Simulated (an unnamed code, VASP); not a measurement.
Two plane-wave programs on Mo4C3

Contents of INCAR:

```
SYSTEM = Mo4C3
PREC = Accurate
ENCUT = 520
EDIFF = 1E-6
ISMEAR = 0
SIGMA = 0.1
LREAL = .FALSE.
LASPH = .TRUE.
NELM = 80
ALGO = Normal
ISIF = 2
LWAVE = .FALSE.
LCHARG = .FALSE.
GGA = PE
NBANDS = 43
```

File KPOINTS:

```
regular mesh
0
G
  6 6 6
  0 0 0
```

File POSCAR:

```
Mo4C3
1.0
    1.5484908500      0.8940216100      9.7144556000
   -1.5484908500      0.8940216100      9.7144556000
    0.0000000000     -1.7880432100      9.7144556000
Mo C
4 3
Direct
    0.8782230000      0.8782230000      0.8782230000
    0.1217770000      0.1217770000      0.1217770000
    0.3753970000      0.3753970000      0.3753970000
    0.6246030000      0.6246030000      0.6246030000
    0.2560229900      0.2560229900      0.2560229900
    0.5000000000      0.5000000000      0.5000000000
    0.7439770100      0.7439770100      0.7439770100
```

Input for the unnamed code:

```yaml
crystal:
  lattice:
    - [1.54849085, 0.89402161, 9.7144556]
    - [-1.54849085, 0.89402161, 9.7144556]
    - [0.0, -1.78804321, 9.7144556]
  atoms:
    - { symbol: Mo, position: [0.878223, 0.878223, 0.878223] }
    - { symbol: Mo, position: [0.121777, 0.121777, 0.121777] }
    - { symbol: Mo, position: [0.375397, 0.375397, 0.375397] }
    - { symbol: Mo, position: [0.624603, 0.624603, 0.624603] }
    - { symbol: C, position: [0.25602299, 0.25602299, 0.25602299] }
    - { symbol: C, position: [0.5, 0.5, 0.5] }
    - { symbol: C, position: [0.74397701, 0.74397701, 0.74397701] }
basis:
  ecutwfc: 420
kpoints:
  mp_grid: { grid: [6, 6, 6] }
hamiltonian:
  xc: pbe
scf:
  occupations: { method: gaussian, width: 0.1 }
  lower_state_search: "off"
output:
  forces: true
  stress: true
  eigenvalues: true
```

Alike in both runs: task single point; functional PBE; k mesh 6 × 6 × 6; occupations gaussian, width 0.1 eV; no spin polarisation.

|  | VASP | unnamed code |
| --- | --- | --- |
| version | VASP 6.6.1 | unnamed code |
| potentials or method | VASP PAW PBE potentials, release 64 (Mo_sv, C) | scalar-relativistic, plane waves, PAW |
| plane-wave cutoff (eV) | 520 | 420 |
| valence electrons in the cell | 68 | 68 |

```tsv
	VASP	unnamed code	unnamed code less VASP
gap on the k mesh at the Fermi level (eV)	none	none	-
pressure (GPa)	-1.2	-1.7	-0.47
traceless stress, the component that is largest in VASP (GPa)	-0.84	-0.84	+0.002
rms of the force components (eV/Å)	0.037	0.040	+0.0026
```

Atom by atom the forces differ by 0.005 eV/Å (rms over components). A gap of «none» marks a metal or a gap that the smearing closes.

The k mesh is coarse, so the values compare programs but aren't converged.

Cost of the runs:

- unnamed code: 2.5 s of wall time on 1 thread of an Intel Xeon 6975P-C (Granite Rapids), started by `dft run input.yaml --threads 1 --pin off --max-ram 2560MiB --backend cpu --events-out ev --progress --plain --runs-dir out`.

Each run was timed once on a shared host, so it is rough. A run may also have computed things that aren't shown. The unnamed code was a development build. These times show the scale of the cost.
